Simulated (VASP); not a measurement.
# CuF: relaxation of cell and atoms with PBE

CuF:

```
CELL_PARAMETERS angstrom
0.00000 2.19187 2.33937
2.06077 0.00000 2.33937
2.06077 2.19187 0.00000
ATOMIC_POSITIONS crystal
Cu 0.00000 0.00000 0.00000
F 0.50000 0.50000 0.50000
```

- Program: VASP 6.6.1
- Task: relaxation of cell and atoms
- Functional: PBE
- Potentials or basis: VASP PAW PBE potentials, release 64 (Cu, F)
- Cutoff: 600 eV
- k mesh: 6 × 6 × 6
- Occupations: gaussian, width 0.1 eV
- Spin: no spin polarisation
- Dipole correction: no
- Further INCAR settings: ALGO = Normal; EDIFF = 1e-07; IBRION = 2; EDIFFG = -0.04; NSW = 90; ISIF = 3

The relaxed volume is 13.72 Å³/atom. The relaxed cell is a = 3.779 Å, b = 3.318 Å, c = 3.265 Å, α = 70.07°, β = 55.62°, γ = 54.31°, the space group after relaxing (to 0.05 Å) is Fmmm (No. 69) and the energy gained by relaxing is 117.7 meV/atom. The ionic steps are 25 and the pressure after relaxing is -0.1 GPa.

Stress tensor (GPa, compression positive):
```
-0.04  0.00  0.00
 0.00 -0.23  0.00
 0.00  0.00  0.00
```

Step by step:
```tsv
step	energy change (eV)	largest force (eV/Å)	pressure (GPa)	volume (Å³)
1	0.0000	0.0000	16.65	21.13
2	-0.1445	0.0000	-1.09	24.67
3	-0.1459	0.0000	0.21	24.29
4	-0.1459	0.0000	-0.02	24.35
5	-0.1481	0.0000	-0.04	24.41
6	-0.1540	0.0000	0.03	24.58
7	-0.1611	0.0000	0.65	24.88
8	-0.1614	0.0000	1.09	24.99
9	-0.1634	0.0000	0.27	25.38
10	-0.1641	0.0000	-0.73	25.88
11	-0.1664	0.0000	-0.85	26.06
12	-0.1784	0.0000	-1.12	26.59
13	-0.1999	0.0000	-0.70	27.60
14	-0.2001	0.0000	-0.23	27.97
15	-0.2009	0.0000	-0.51	27.77
16	-0.2037	0.0000	-0.32	27.93
17	-0.2048	0.0000	-0.07	28.10
18	-0.2089	0.0000	-0.21	28.12
19	-0.2191	0.0000	-0.61	28.19
20	-0.2298	0.0000	-1.31	28.29
21	-0.2307	0.0000	-1.52	28.32
22	-0.2333	0.0000	-0.32	27.90
23	-0.2334	0.0000	0.03	27.79
24	-0.2345	0.0000	-0.03	27.66
25	-0.2353	0.0000	-0.09	27.43
```

Final structure:
```
Cu F
1.0
     0.00000    2.63948    2.70453
     1.92135    0.00000    2.70453
     1.92135    2.63948    0.00000
Cu F
1 1
Direct
  0.00000 0.00000 0.00000
  0.50000 0.50000 0.50000
```

Levels at points of the mesh, in eV from the Fermi level:
```csv
k point,band 6,band 7,band 8,band 9,band 10,band 11,band 12,band 13
"(0.00, 0.00, 0.00)",-1.39,-1.35,-1.22,-0.92,-0.02,13.93,14.36,16.95
"(0.50, 0.00, 0.00)",-0.78,-0.59,-0.55,-0.07,3.85,5.40,9.18,14.81
"(0.50, 0.50, 0.00)",-1.19,-0.88,-0.84,-0.74,3.45,4.76,12.10,12.78
"(0.50, 0.00, 0.50)",-1.19,-0.90,-0.80,-0.72,3.59,5.01,11.79,12.60
"(0.00, 0.50, 0.50)",-0.89,-0.84,-0.80,-0.75,5.21,8.71,8.86,8.99
```

It took 3.2 min on 1 thread of Intel(R) Xeon(R) Platinum 8488C (Sapphire Rapids), on a shared host, peak memory 0.17 GiB.

Caveat: the k points lie up to 0.39 Å⁻¹ apart in the final cell; the volume moved by over 15 % at a fixed basis, so the end points are rough; semilocal functionals often make such compounds metallic where correlation or magnetic order opens a gap, which also shifts bond lengths.
